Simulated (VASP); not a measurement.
# ScIn3N2 (R-3m) in VASP: single point with PBE

Aim: the single point of ScIn3N2 with PBE.

Everything below comes from runs of VASP 6.6.1. Logs are shortened: lines on timing, memory, paths and dates and some standing lists are left out, and cuts for length are marked.

## 1. The cell of the first run

It takes space group R-3m (No. 166, trigonal). Conventional cell: a = 7.211 Å, b = 7.211 Å, c = 12.888 Å, α = 90.00°, β = 90.00°, γ = 120.00°. Within 3.9 Å of Sc (site symmetry -3m) lie 6 In at 2.99 Å. In (site symmetry 2/m) has 2 Sc at 2.99 Å and 4 In at 3.61 Å and 4 N at 3.65 Å within 3.9 Å. Within 1.5 Å of N (site symmetry 3m) lie 1 N at 1.11 Å.

The cell was generated, and may not be a known phase.

## 2. Single point, PBE, collinear spin, ferromagnetic start

Input file INCAR:

```
ALGO     = Normal         # electronic algorithm
EDIFF    = 1E-6           # SCF threshold, eV
ENCUT    = 1330           # plane-wave cutoff, eV
GGA      = PE             # functional
GGA_COMPAT= F            
ISIF     = 2              # what is computed and relaxed
ISMEAR   = 0              # smearing method
ISPIN    = 2              # spin polarisation
LASPH    = T              # aspherical terms in the spheres
LCHARG   = T              # write CHGCAR
LELF     = T              # ELF
LMAXMIX  = 4              # l up to which the mixer works
LORBIT   = 11             # projections on sites
LREAL    = F              # projectors in reciprocal space
LVHAR    = T            
LWAVE    = F              # write WAVECAR
MAGMOM   = 0 0 0 0 1 1    # initial moments
NBANDS   = 43             # bands
NELM     = 200            # most SCF steps
PREC     = Accurate       # precision mode
SIGMA    = 0.1            # smearing width, eV
```

Input file KPOINTS:

```
k-points
0
Gamma
  3 3 3
```

Input file POSCAR:

```
ScIn3N2
1.0
    3.6057156905      2.0817609245      4.2958845228
   -3.6057156905      2.0817609245      4.2958845228
    0.0000000000     -4.1635218490      4.2958845228
Sc In N
1 3 2
Direct
    0.0000000000      0.0000000000      0.0000000000
    0.0000000000      0.0000000000      0.5000000000
    0.5000000000      0.0000000000      0.0000000000
    0.0000000000      0.5000000000      0.0000000000
    0.4570012465      0.4570012465      0.4570012465
    0.5429987535      0.5429987535      0.5429987535
```

Potentials or basis: VASP PAW PBE potentials, release 64 (Sc_sv, In_d, N_h).

Command:

```console
cat potpaw_PBE.64/Sc_sv/POTCAR potpaw_PBE.64/In_d/POTCAR potpaw_PBE.64/N_h/POTCAR > POTCAR
mpirun -np 1 vasp_std > vasp.out
```

OUTCAR:

```text
EDIFF = 1E-6
   ENCUT = 1330
   GGA = PE
   ISIF = 2
   ISMEAR = 0
   ISPIN = 2
   LASPH = T
   LORBIT = 11
   LREAL = F
   NELM = 200
   PREC = Accurate

 ion  position               nearest neighbor table
   1  0.000  0.000  0.000-   2 2.99   2 2.99   4 2.99   3 2.99   4 2.99   3 2.99
   2  0.000  0.000  0.500-   1 2.99   1 2.99   3 3.61   4 3.61   4 3.61   3 3.61
   3  0.500  0.000  0.000-   1 2.99   1 2.99   2 3.61   2 3.61   4 3.61   4 3.61
   4  0.000  0.500  0.000-   1 2.99   1 2.99   2 3.61   2 3.61   3 3.61   3 3.61
   5  0.457  0.457  0.457-   6 1.11
   6  0.543  0.543  0.543-   5 1.11

  LATTYP: Found a trigonal (rhomboedric) cell.
 ALAT       =     5.9824357933
 COS(alpha) =     0.2734644614

  Lattice vectors:

 A1 = (   3.6057156905,   2.0817609245,   4.2958845228)
 A2 = (  -3.6057156905,   2.0817609245,   4.2958845228)
 A3 = (   0.0000000000,  -4.1635218490,   4.2958845228)

Analysis of symmetry for initial positions (statically):
=====================================================================
 Subroutine PRICEL returns:
 Original cell was already a primitive cell.

 Routine SETGRP: Setting up the symmetry group for a
 trigonal (rhombohedral) supercell.

 Subroutine GETGRP returns: Found 12 space group operations
 (whereof 12 operations were pure point group operations)
 out of a pool of 12 trial point group operations.

The static configuration has the point symmetry D_3d.

Analysis of symmetry for dynamics (positions and initial velocities):
=====================================================================
 Subroutine PRICEL returns:
 Original cell was already a primitive cell.

 Routine SETGRP: Setting up the symmetry group for a
 trigonal (rhombohedral) supercell.

 Subroutine GETGRP returns: Found 12 space group operations
 (whereof 12 operations were pure point group operations)
 out of a pool of 12 trial point group operations.

The dynamic configuration has the point symmetry D_3d.

Analysis of structural, dynamic, and magnetic symmetry:
=====================================================================
 Subroutine PRICEL returns:
 Original cell was already a primitive cell.

 Routine SETGRP: Setting up the symmetry group for a
 trigonal (rhombohedral) supercell.

 Subroutine GETGRP returns: Found 12 space group operations
 (whereof 12 operations were pure point group operations)
 out of a pool of 12 trial point group operations.

The overall configuration has the point symmetry D_3d.

 Subroutine INISYM returns: Found 12 space group operations
 (whereof 12 operations are pure point group operations),
 and found     1 'primitive' translations

----------------------------------------------------------------------------------------

                                     Primitive cell

  volume of cell :     193.4756

  direct lattice vectors                    reciprocal lattice vectors
     3.605715690  2.081760925  4.295884523     0.138668726  0.080060426  0.077593644
    -3.605715690  2.081760925  4.295884523    -0.138668726  0.080060426  0.077593644
     0.000000000 -4.163521849  4.295884523     0.000000000 -0.160120852  0.077593644

  length of vectors
     5.982435793  5.982435793  5.982435793     0.177931056  0.177931056  0.177931056

  position of ions in fractional coordinates (direct lattice)
     0.000000000  0.000000000  0.000000000
     0.000000000  0.000000000  0.500000000
     0.500000000  1.000000000  0.000000000
     1.000000000  0.500000000  0.000000000
     0.457001246  0.457001246  0.457001246
     0.542998754  0.542998754  0.542998754

  ion indices of the primitive-cell ions
   primitive index   ion index
                 1           1
                 2           2
                 3           3
                 4           4
                 5           5
                 6           6

----------------------------------------------------------------------------------------

 KPOINTS: k-points

Automatic generation of k-mesh.
[... 24 lines left out ...]
  0.333333 -0.000000 -0.000000      6.000000
  0.333333  0.333333 -0.000000      6.000000
 -0.333333  0.333333  0.000000      6.000000
  0.333333  0.333333  0.333333      2.000000
 -0.333333  0.333333  0.333333      6.000000
   k-points           NKPTS =      6   k-points in BZ     NKDIM =      6   number of bands    NBANDS=     43
   number of dos      NEDOS =    301   number of ions     NIONS =      6
   total plane-waves  NPLWV = 373248
   dimension x,y,z NGX =    72 NGY =   72 NGZ =   72
   dimension x,y,z NGXF=   144 NGYF=  144 NGZF=  144
   ions per type =               1   3   2
   NGX,Y,Z   is equivalent  to a cutoff of  20.01, 20.01, 20.01 a.u.
   NGXF,Y,Z  is equivalent  to a cutoff of  40.02, 40.02, 40.02 a.u.
 SYSTEM =  unknown system
   PREC   = accura    normal or accurate (medium, high low for compatibility)
   ISTART =      0    job   : 0-new  1-cont  2-samecut
   ICHARG =      2    charge: 1-file 2-atom 10-const
   ISPIN  =      2    spin polarized calculation?
   LNONCOLLINEAR =      F non collinear calculations
   LSORBIT =      F    spin-orbit coupling
   LASPH  =      T    aspherical Exc in radial PAW
   ENCUT  = 1330.0 eV  97.75 Ry    9.89 a.u.  17.79 17.79 17.79*2*pi/ulx,y,z
   NELM   =    200;   NELMIN=  2; NELMDL= -5     # of ELM steps
   EDIFF  = 0.1E-05   stopping-criterion for ELM
   LREAL  =      F    real-space projection
   EDIFFG = 0.1E-04   stopping-criterion for IOM
   NSW    =      0    number of steps for IOM
   IBRION =     -1    ionic relax: 0-MD 1-quasi-New 2-CG
   NFREE  =      0    steps in history (QN), initial steepest desc. (CG)
   ISIF   =      2    stress and relaxation
   ISYM   =      2    0-nonsym 1-usesym 2-fastsym
   POTIM  = 0.5000    time-step for ionic-motion
   TEBEG  =    0.0;   TEEND  =   0.0 temperature during run
   PSTRESS=    0.0 pullay stress
   NELECT =      60.0000    total number of electrons
   NUPDOWN=      -1.0000    fix difference up-down
   EMIN   =  10.00;   EMAX   =-10.00  energy-range for DOS
   EFERMI =   0.00;   METHOD = LEGACY
   ISMEAR =     0;   SIGMA  =   0.10  broadening in eV -4-tet -1-fermi 0-gaus
   EFERMI_NEDOS =   21; number of points for ismear=-14 and -15
   IALGO  =     38    algorithm
   IMIX   =      4    mixing-type and parameters
     AMIX     =   0.40;   BMIX     =  1.00
     AMIX_MAG =   1.60;   BMIX_MAG =  1.00
  volume/ion in A,a.u.               =      32.25       217.61
  Fermi-wavevector in a.u.,A,eV,Ry     =   1.108111  2.094026 16.706724  1.227910
  Thomas-Fermi vector in A             =   2.244634
   LORBIT       =     11    0 simple, 1 ext, 2 COOP (PROOUT), +10 PAW based schemes
   GGA     = PE    functional components
   LHFCALC =     F    Hartree Fock is set to
   AEXX    =    0.0000 exact exchange contribution
   IVDW    =     0    specifies the selected vdW correction
   LEPSILON=     F    determine dielectric tensor
   LRPA    =     F    only Hartree local field effects (RPA)
 spin polarized calculation
 Gauss-broadening in eV      SIGMA  =   0.10
  energy-cutoff  :     1330.00
  volume of cell :      193.48
 maximum number of plane-waves:     21385
   NGX = 35   NGY = 35   NGZ = 35

 number of electron      59.9999999 magnetization      -0.0054237

 number of electron      59.9999999 magnetization       0.0032862

 Free energy of the ion-electron system (eV)
  ---------------------------------------------------
  ext. energy  EPLUGINS =         0.00000000
  ---------------------------------------------------
  free energy    TOTEN  =       -28.07199175 eV

  energy without entropy =      -27.99833835  energy(sigma->0) =      -28.03516505

 E-fermi :   2.6908     XC(G=0):  -7.9308

 val. band max:        2.6887383539   @ k =   0.3333   0.3333  -0.0000
 cond. band min:       2.7111798836   @ k =   0.3333  -0.0000  -0.0000
 fundamental gap:      0.0224415297
 Fermi energy:         2.6907861109

 spin component 1

 k-point     1 :       0.0000    0.0000    0.0000
  band No.  band energies     occupation
      1     -47.1587      1.00000
      2     -25.9041      1.00000
      3     -25.9041      1.00000
      4     -25.5986      1.00000
      5     -21.4483      1.00000
      6     -11.7995      1.00000
[... 259 lines left out ...]
     41       6.6983      0.00000
     42       7.5864      0.00000
 Fermi energy:         2.6907861109

 spin component 2

 k-point     1 :       0.0000    0.0000    0.0000
  band No.  band energies     occupation
      1     -47.1589      1.00000
      2     -25.9042      1.00000
      3     -25.9042      1.00000
      4     -25.5992      1.00000
      5     -21.4482      1.00000
      6     -11.7994      1.00000
[... 259 lines left out ...]
     41       6.6987      0.00000
     42       7.5865      0.00000
 [bands above 42 left out]

------------------------ aborting loop because EDIFF is reached ----------------------------------------

  FORCE on cell =-STRESS in cart. coord.  units (eV):
  Direction    XX          YY          ZZ          XY          YZ          ZX
  --------------------------------------------------------------------------------------
  -------------------------------------------------------------------------------------
  Total        0.0458652      0.0458652     -0.1076188      0.0000000      0.0000000      0.0000000
  in kB        0.3798115      0.3798115     -0.8911945      0.0000000      0.0000000      0.0000000
  external PRESSURE =      -0.0438572 kB  Pullay stress =       0.0000000 kB

 VOLUME and BASIS-vectors are now :
 -----------------------------------------------------------------------------
  energy-cutoff  :     1330.00
  volume of cell :      193.48
      direct lattice vectors                 reciprocal lattice vectors
     3.605715690  2.081760925  4.295884523     0.138668726  0.080060426  0.077593644
    -3.605715690  2.081760925  4.295884523    -0.138668726  0.080060426  0.077593644
     0.000000000 -4.163521849  4.295884523     0.000000000 -0.160120852  0.077593644

 POSITION                                       TOTAL-FORCE (eV/Angst)
 -----------------------------------------------------------------------------------
      0.00000      0.00000      0.00000         0.000000      0.000000     -0.000000
      0.00000     -2.08176      2.14794         0.000000     -0.000000     -0.000000
      1.80286      1.04088      2.14794        -0.000000      0.000000     -0.000000
     -1.80286      1.04088      2.14794        -0.000000      0.000000      0.000000
      0.00000      0.00000      5.88967         0.000000      0.000000     -0.016049
      0.00000      0.00000      6.99798         0.000000     -0.000000      0.016049
 -----------------------------------------------------------------------------------
    total drift:                                0.000000     -0.000000      0.000000

  FREE ENERGIE OF THE ION-ELECTRON SYSTEM (eV)
  ---------------------------------------------------
  free  energy   TOTEN  =       -28.0719917545 eV

  energy  without entropy=      -27.9983383499  energy(sigma->0) =      -28.03516505

 total charge

# of ion       s       p       d       tot
------------------------------------------
    1        2.238   6.099   1.021   9.358
    2        1.035   0.467   9.825  11.327
    3        1.035   0.467   9.825  11.327
    4        1.035   0.467   9.825  11.327
    5        0.801   1.483   0.000   2.284
    6        0.801   1.483   0.000   2.284
--------------------------------------------------
tot          6.944  10.466  30.496  47.907

 magnetization (x)

# of ion       s       p       d       tot
------------------------------------------
    1       -0.000   0.000   0.000   0.000
    2        0.000   0.000   0.000   0.000
    3        0.000   0.000   0.000   0.000
    4        0.000   0.000   0.000   0.000
    5        0.000   0.000   0.000   0.000
    6        0.000   0.000   0.000   0.000
--------------------------------------------------
tot          0.000   0.001   0.000   0.001
```

Run time: 21 min. Hardware: 1 thread of Intel Xeon Platinum 8488C (Sapphire Rapids), shared host; peak memory 1.2 GiB.

What came out:

* Free energy: -28.0720 eV
* Pressure: 0.0 GPa
* Largest force: 0.016 eV/Å
* Band gap on the k mesh: zero (filled and empty bands overlap)
* Net moment: 0.00 μB per cell
* Valence electrons inside the program's atomic spheres: Sc 9.36; In 11.33; N 2.28

Forces in eV/Å, atoms in the order of the input:
```
Sc   0.000  0.000  0.000
In   0.000  0.000  0.000
In   0.000  0.000  0.000
In   0.000  0.000  0.000
N    0.000  0.000 -0.016
N    0.000  0.000  0.016
```

Stress tensor (GPa, compression positive):
```
 0.04  0.00  0.00
 0.00  0.04  0.00
 0.00  0.00 -0.09
```

Caveat: the k points lie up to 0.37 Å⁻¹ apart; spin-orbit coupling is left out, which moves the levels of the heavy elements.

The gap in the log of VASP goes by the Fermi energy; the results here count the filled bands.